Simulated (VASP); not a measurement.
# TiB2 in VASP: notebook

The runs below take TiB2 through electric field gradients, with PBEsol.

Program: VASP 6.6.1. These are calculated values, not measurements. Logs are shortened: lines on timing, memory, paths and dates and some standing lists are left out, and cuts for length are marked.

### Step 1. The cell of the first run

The structure is hexagonal, space group P6/mmm (No. 191). The conventional cell has a = 2.988 Å, b = 2.988 Å, c = 3.185 Å, α = 90.00°, β = 90.00°, γ = 120.00°. Ti (site symmetry 6/mmm) has 12 B at 2.35 Å and 8 Ti at 2.99 to 3.18 Å within 3.2 Å. Within 2.4 Å of B (site symmetry -6m2) lie 3 B at 1.73 Å and 6 Ti at 2.35 Å.

### Step 2. Electric field gradients, PBEsol (8.21 Å³/atom)

Input file INCAR:

```
SYSTEM = TiB2
PREC     = Accurate       ! precision mode
ENCUT    = 420            ! plane-wave cutoff, eV
EDIFF    = 1E-8           ! SCF threshold, eV
ISMEAR   = -1             ! smearing method
SIGMA    = 0.03           ! smearing width, eV
LREAL    = .FALSE.        ! projectors in reciprocal space
LASPH    = .TRUE.         ! aspherical terms in the spheres
NELM     = 120            ! most SCF steps
ALGO     = Normal         ! electronic algorithm
ISIF     = 2              ! what is computed and relaxed
LWAVE    = .FALSE.        ! write WAVECAR
LCHARG   = .FALSE.        ! write CHGCAR
GGA      = PS             ! functional
LEFG     = .TRUE.       
NBANDS   = 16             ! bands
GGA_COMPAT= .FALSE.
```

Input file KPOINTS:

```
Automatic mesh
0
G
  14 14 11
  0 0 0
```

Input file POSCAR:

```
TiB2
1.0
    2.9882580721      0.0000000000      0.0000000000
   -1.4941290361      2.5879074035      0.0000000000
    0.0000000000      0.0000000000      3.1847676243
Ti B
1 2
Direct
    0.0000000000      0.0000000000      0.0000000000
    0.3333333333      0.6666666667      0.5000000000
    0.6666666667      0.3333333333      0.5000000000
```

Potentials or basis: VASP PAW PBE potentials, release 64 (Ti_sv, B).

The run is started by

```bash
$ cat potpaw_PBE.64/Ti_sv/POTCAR potpaw_PBE.64/B/POTCAR > POTCAR
$ mpirun -np 1 vasp_std > vasp.out
```

OUTCAR:

```text
SYSTEM = TiB2
   PREC = Accurate
   ENCUT = 420
   EDIFF = 1E-8
   ISMEAR = -1
   LREAL = .FALSE.
   LASPH = .TRUE.
   NELM = 120
   ISIF = 2
   GGA = PS

 ion  position               nearest neighbor table
   1  0.000  0.000  0.000-   2 2.35   3 2.35   2 2.35   3 2.35   3 2.35   3 2.35   2 2.35   2 2.35
                             3 2.35   3 2.35   2 2.35   2 2.35
   2  0.333  0.667  0.500-   3 1.73   3 1.73   3 1.73   1 2.35   1 2.35   1 2.35   1 2.35   1 2.35
                             1 2.35
   3  0.667  0.333  0.500-   2 1.73   2 1.73   2 1.73   1 2.35   1 2.35   1 2.35   1 2.35   1 2.35
                             1 2.35

  LATTYP: Found a hexagonal cell.
 ALAT       =     2.9882580721
 C/A-ratio  =     1.0657605694

  Lattice vectors:

 A1 = (   2.9882580721,   0.0000000000,   0.0000000000)
 A2 = (  -1.4941290361,   2.5879074035,   0.0000000000)
 A3 = (   0.0000000000,   0.0000000000,   3.1847676243)

Analysis of symmetry for initial positions (statically):
=====================================================================
 Subroutine PRICEL returns:
 Original cell was already a primitive cell.

 Routine SETGRP: Setting up the symmetry group for a
 hexagonal supercell.

 Subroutine GETGRP returns: Found 24 space group operations
 (whereof 24 operations were pure point group operations)
 out of a pool of 24 trial point group operations.

The static configuration has the point symmetry D_6h.

Analysis of symmetry for dynamics (positions and initial velocities):
=====================================================================
 Subroutine PRICEL returns:
 Original cell was already a primitive cell.

 Routine SETGRP: Setting up the symmetry group for a
 hexagonal supercell.

 Subroutine GETGRP returns: Found 24 space group operations
 (whereof 24 operations were pure point group operations)
 out of a pool of 24 trial point group operations.

The dynamic configuration has the point symmetry D_6h.

 Subroutine INISYM returns: Found 24 space group operations
 (whereof 24 operations are pure point group operations),
 and found     1 'primitive' translations

----------------------------------------------------------------------------------------

                                     Primitive cell

  volume of cell :      24.6289

  direct lattice vectors                    reciprocal lattice vectors
     2.988258072  0.000000000  0.000000000     0.334643118  0.193206295  0.000000000
    -1.494129036  2.587907404  0.000000000     0.000000000  0.386412589  0.000000000
     0.000000000  0.000000000  3.184767624     0.000000000  0.000000000  0.313994651

  length of vectors
     2.988258072  2.988258072  3.184767624     0.386412589  0.386412589  0.313994651

  position of ions in fractional coordinates (direct lattice)
     0.000000000  0.000000000  0.000000000
     0.333333333  0.666666667  0.500000000
     0.666666667  0.333333333  0.500000000

  ion indices of the primitive-cell ions
   primitive index   ion index
                 1           1
                 2           2
                 3           3

----------------------------------------------------------------------------------------

 KPOINTS: Automatic mesh

Automatic generation of k-mesh.
 Grid dimensions read from file:
 generate k-points for:   14   14   11

 Generating k-lattice:

  Cartesian coordinates                     Fractional coordinates (reciprocal lattice)
     0.023903080  0.013800450  0.000000000     0.071428571  0.000000000  0.000000000
     0.000000000  0.027600899  0.000000000     0.000000000  0.071428571  0.000000000
     0.000000000  0.000000000  0.028544968     0.000000000  0.000000000  0.090909091

  Length of vectors
     0.027600899  0.027600899  0.028544968

  Shift w.r.t. Gamma in fractional coordinates (k-lattice)
     0.000000000  0.000000000  0.000000000
[... 35 lines left out ...]
   total plane-waves  NPLWV =   9600
   dimension x,y,z NGX =    20 NGY =   20 NGZ =   24
   dimension x,y,z NGXF=    40 NGYF=   40 NGZF=   48
   ions per type =               1   2
   NGX,Y,Z   is equivalent  to a cutoff of  11.13, 11.13, 12.53 a.u.
   NGXF,Y,Z  is equivalent  to a cutoff of  22.25, 22.25, 25.06 a.u.
 SYSTEM =  TiB2
   PREC   = accura    normal or accurate (medium, high low for compatibility)
   ISTART =      0    job   : 0-new  1-cont  2-samecut
   ICHARG =      2    charge: 1-file 2-atom 10-const
   ISPIN  =      1    spin polarized calculation?
   LNONCOLLINEAR =      F non collinear calculations
   LSORBIT =      F    spin-orbit coupling
   LASPH  =      T    aspherical Exc in radial PAW
   ENCUT  =  420.0 eV  30.87 Ry    5.56 a.u.   4.99  4.99  5.32*2*pi/ulx,y,z
   NELM   =    120;   NELMIN=  2; NELMDL= -5     # of ELM steps
   EDIFF  = 0.1E-07   stopping-criterion for ELM
   LREAL  =      F    real-space projection
   EDIFFG = 0.1E-06   stopping-criterion for IOM
   NSW    =      0    number of steps for IOM
   IBRION =     -1    ionic relax: 0-MD 1-quasi-New 2-CG
   NFREE  =      0    steps in history (QN), initial steepest desc. (CG)
   ISIF   =      2    stress and relaxation
   ISYM   =      2    0-nonsym 1-usesym 2-fastsym
   POTIM  = 0.5000    time-step for ionic-motion
   TEBEG  =    0.0;   TEEND  =   0.0 temperature during run
   PSTRESS=    0.0 pullay stress
   NELECT =      18.0000    total number of electrons
   NUPDOWN=      -1.0000    fix difference up-down
   EMIN   =  10.00;   EMAX   =-10.00  energy-range for DOS
   EFERMI =   0.00;   METHOD = LEGACY
   ISMEAR =    -1;   SIGMA  =   0.03  broadening in eV -4-tet -1-fermi 0-gaus
   EFERMI_NEDOS =   21; number of points for ismear=-14 and -15
   IALGO  =     38    algorithm
   IMIX   =      4    mixing-type and parameters
     AMIX     =   0.40;   BMIX     =  1.00
     AMIX_MAG =   1.60;   BMIX_MAG =  1.00
  volume/ion in A,a.u.               =       8.21        55.40
  Fermi-wavevector in a.u.,A,eV,Ry     =   1.474634  2.786654 29.586472  2.174544
  Thomas-Fermi vector in A             =   2.589381
   LORBIT       =      0    0 simple, 1 ext, 2 COOP (PROOUT), +10 PAW based schemes
   GGA     = PS    functional components
   LHFCALC =     F    Hartree Fock is set to
   AEXX    =    0.0000 exact exchange contribution
   IVDW    =     0    specifies the selected vdW correction
   LEPSILON=     F    determine dielectric tensor
   LRPA    =     F    only Hartree local field effects (RPA)
 non-spin polarized calculation
  energy-cutoff  :      420.00
  volume of cell :       24.63
 maximum number of plane-waves:       495
 NGX is ok and might be reduce to    20

 number of electron      18.0000002 magnetization

 Free energy of the ion-electron system (eV)
  ---------------------------------------------------
  ext. energy  EPLUGINS =         0.00000000
  ---------------------------------------------------
  free energy    TOTEN  =       -25.77577542 eV

  energy without entropy =      -25.77472408  energy(sigma->0) =      -25.77524975

 E-fermi :  10.3954     XC(G=0): -13.0706

 val. band max:       10.3229770936   @ k =   0.0714   0.0714   0.2727
 cond. band min:      10.4038750741   @ k =   0.0714   0.0000   0.2727
 fundamental gap:      0.0808979805
 Fermi energy:        10.3953581374

 k-point     1 :       0.0000    0.0000    0.0000
  band No.  band energies     occupation
      1     -46.2367      2.00000
      2     -22.7127      2.00000
      3     -22.3593      2.00000
      4     -22.3593      2.00000
      5      -3.3278      2.00000
      6       7.6778      2.00000
[... 433 lines left out ...]
      3     -22.6525      2.00000
      4     -22.6198      2.00000
      5       1.7634      2.00000
      6       1.9397      2.00000
[... 8 lines left out ...]
     15      20.4294      0.00000
     16      21.2589      0.00000

 [... further k-points ...]

------------------------ aborting loop because EDIFF is reached ----------------------------------------

  FORCE on cell =-STRESS in cart. coord.  units (eV):
  Direction    XX          YY          ZZ          XY          YZ          ZX
  --------------------------------------------------------------------------------------
  -------------------------------------------------------------------------------------
  Total        1.1941592      1.1941592      0.3509327     -0.0000000      0.0000000     -0.0000000
  in kB       77.6833996     77.6833996     22.8291556     -0.0000000      0.0000000     -0.0000000
  external PRESSURE =      59.3986516 kB  Pullay stress =       0.0000000 kB

 VOLUME and BASIS-vectors are now :
 -----------------------------------------------------------------------------
  energy-cutoff  :      420.00
  volume of cell :       24.63
      direct lattice vectors                 reciprocal lattice vectors
     2.988258072  0.000000000  0.000000000     0.334643118  0.193206295  0.000000000
    -1.494129036  2.587907404  0.000000000     0.000000000  0.386412589  0.000000000
     0.000000000  0.000000000  3.184767624     0.000000000  0.000000000  0.313994651

 POSITION                                       TOTAL-FORCE (eV/Angst)
 -----------------------------------------------------------------------------------
      0.00000      0.00000      0.00000        -0.000000      0.000000      0.000000
     -0.00000      1.72527      1.59238        -0.000000      0.000000      0.000000
      1.49413      0.86264      1.59238         0.000000     -0.000000      0.000000
 -----------------------------------------------------------------------------------
    total drift:                               -0.000000      0.000000      0.000000

  FREE ENERGIE OF THE ION-ELECTRON SYSTEM (eV)
  ---------------------------------------------------
  free  energy   TOTEN  =       -25.7757754184 eV

  energy  without entropy=      -25.7747240813  energy(sigma->0) =      -25.77524975

 Electric field gradients (V/A^2)
---------------------------------------------------------------------
 ion       V_xx      V_yy      V_zz      V_xy      V_xz      V_yz
---------------------------------------------------------------------
   1      -9.523    -9.523    19.046     0.000    -0.000     0.000
   2      -2.329    -2.329     4.659    -0.000     0.000    -0.000
   3      -2.329    -2.329     4.659    -0.000    -0.000     0.000
---------------------------------------------------------------------

 Electric field gradients after diagonalization (V/A^2)
 (convention: |V_zz| > |V_xx| > |V_yy|)
----------------------------------------------------------------------
 ion       V_xx      V_yy      V_zz     asymmetry (V_yy - V_xx)/ V_zz
----------------------------------------------------------------------
   1      -9.523    -9.522    19.046       0.000
   2      -2.329    -2.329     4.659       0.000
   3      -2.329    -2.329     4.659       0.000
----------------------------------------------------------------------

           NMR quadrupolar parameters

 Cq : quadrupolar parameter    Cq=e*Q*V_zz/h
 eta: asymmetry parameters     (V_yy - V_xx)/ V_zz
 Q  : nuclear electric quadrupole moment in mb (millibarn)
----------------------------------------------------------------------
 ion       Cq(MHz)       eta       Q (mb)
----------------------------------------------------------------------
   1       0.046       0.000       1.000
   2       0.011       0.000       1.000
   3       0.011       0.000       1.000
----------------------------------------------------------------------
```

Wall time 31 s (1 thread of Intel Xeon (Emerald Rapids), shared host); peak memory 0.16 GiB.

Results:

* Free energy: -25.7758 eV
* Pressure: 5.9 GPa
* Band gap on the k mesh: zero (bands 9 and 10 overlap by 0.67 eV)
* Largest electric field gradient by atom: Ti +19.0; B +4.7 V/Å²

Stress tensor (GPa, compression positive):
```
7.77 0.00 0.00
0.00 7.77 0.00
0.00 0.00 2.28
```

Levels at points of the mesh, in eV from the Fermi level:
| k point | band 5 | band 6 | band 7 | band 8 | band 9 | band 10 | band 11 | band 12 | band 13 | band 14 |
| --- | --- | --- | --- | --- | --- | --- | --- | --- | --- | --- |
| (0.00, 0.00, 0.00) | -13.72 | -2.72 | -2.72 | -2.35 | -2.29 | 1.98 | 1.98 | 3.84 | 3.84 | 5.91 |
| (0.50, 0.00, 0.00) | -9.59 | -9.28 | -3.39 | -3.34 | -2.43 | 1.38 | 2.89 | 3.40 | 3.46 | 7.64 |

Electric field gradients, principal values (V/Å²):
| atom | least | middle | greatest (by size) |
| --- | --- | --- | --- |
| 1 Ti | -9.522 | -9.523 | 19.046 |
| 2 B | -2.329 | -2.329 | 4.659 |
| 3 B | -2.329 | -2.329 | 4.659 |

Caveat: the stress differs along the axes, from 2 to 8 GPa; without QUAD_EFG the Cq values of the log hold for a quadrupole moment of 1 mb, not for the nuclei; the PAW data sets were made with another functional, which shifts forces and pressure a little.

### Step 3. Electric field gradients, PBEsol (zz strain of +1 %)

Input file INCAR:

```
SYSTEM = TiB2
PREC = Accurate
ENCUT = 420
EDIFF = 1E-8
ISMEAR = -1
SIGMA = 0.03
LREAL = .FALSE.
LASPH = .TRUE.
NELM = 120
ALGO = Normal
ISIF = 2
LWAVE = .FALSE.
LCHARG = .FALSE.
GGA = PS
LEFG = .TRUE.
NBANDS = 16
GGA_COMPAT = .FALSE.
```

Input file KPOINTS:

```
regular mesh
0
G
  14 14 11
  0 0 0
```

Input file POSCAR:

```
TiB2
1.0
    3.0291982016      0.0000000000      0.0000000000
   -1.5145991008      2.6233625957      0.0000000000
    0.0000000000      0.0000000000      3.2606840000
Ti B
1 2
Direct
    0.0000000000      0.0000000000      0.0000000000
    0.3333333333      0.6666666667      0.5000000000
    0.6666666667      0.3333333333      0.5000000000
```

Potentials or basis: VASP PAW PBE potentials, release 64 (Ti_sv, B).

The run is started by

```bash
$ cat potpaw_PBE.64/Ti_sv/POTCAR potpaw_PBE.64/B/POTCAR > POTCAR
$ mpirun -np 1 vasp_std > vasp.out
```

OUTCAR:

```text
SYSTEM = TiB2
   PREC = Accurate
   ENCUT = 420
   EDIFF = 1E-8
   ISMEAR = -1
   LREAL = .FALSE.
   LASPH = .TRUE.
   NELM = 120
   ISIF = 2
   GGA = PS

 ion  position               nearest neighbor table
   1  0.000  0.000  0.000-   2 2.39   3 2.39   2 2.39   3 2.39   3 2.39   3 2.39   2 2.39   2 2.39
                             3 2.39   3 2.39   2 2.39   2 2.39
   2  0.333  0.667  0.500-   3 1.75   3 1.75   3 1.75   1 2.39   1 2.39   1 2.39   1 2.39   1 2.39
                             1 2.39
   3  0.667  0.333  0.500-   2 1.75   2 1.75   2 1.75   1 2.39   1 2.39   1 2.39   1 2.39   1 2.39
                             1 2.39

  LATTYP: Found a hexagonal cell.
[... 684 lines left out ...]
 ion       V_xx      V_yy      V_zz      V_xy      V_xz      V_yz
---------------------------------------------------------------------
   1      -9.915    -9.913    19.827     0.002     0.000     0.000
   2      -2.543    -2.543     5.086    -0.000    -0.000    -0.000
   3      -2.543    -2.543     5.086    -0.000    -0.000    -0.000
---------------------------------------------------------------------

 Electric field gradients after diagonalization (V/A^2)
 (convention: |V_zz| > |V_xx| > |V_yy|)
----------------------------------------------------------------------
 ion       V_xx      V_yy      V_zz     asymmetry (V_yy - V_xx)/ V_zz
----------------------------------------------------------------------
   1      -9.916    -9.912    19.827       0.000
   2      -2.543    -2.543     5.086       0.000
   3      -2.543    -2.543     5.086       0.000
----------------------------------------------------------------------

           NMR quadrupolar parameters

 Cq : quadrupolar parameter    Cq=e*Q*V_zz/h
 eta: asymmetry parameters     (V_yy - V_xx)/ V_zz
 Q  : nuclear electric quadrupole moment in mb (millibarn)
----------------------------------------------------------------------
 ion       Cq(MHz)       eta       Q (mb)
----------------------------------------------------------------------
   1       0.048       0.000       1.000
   2       0.012       0.000       1.000
   3       0.012       0.000       1.000
----------------------------------------------------------------------
```

It took 74 s on 1 thread of Intel Xeon 8481C, shared host; peak memory 0.16 GiB.

Results:

- Free energy: -25.7662 eV
- Pressure: -7.0 GPa
- Band gap on the k mesh: zero (bands 9 and 10 overlap by 0.57 eV)
- Largest electric field gradient by atom: Ti +19.8; B +5.1 V/Å²

Electric field gradients, principal values (V/Å²):
```tsv
atom	least	middle	greatest (by size)
1 Ti	-9.912	-9.916	19.827
2 B	-2.543	-2.543	5.086
3 B	-2.543	-2.543	5.086
```

Caveat: the cell differs from its parent crystal (zz strain of +1 %); the stress differs along the axes, from -11 to -5 GPa; without QUAD_EFG the Cq values of the log hold for a quadrupole moment of 1 mb, not for the nuclei; the PAW data sets were made with another functional, which shifts forces and pressure a little.

[end of part 1 of 3]

The gap in the log of VASP goes by the Fermi energy; the results here count the filled bands.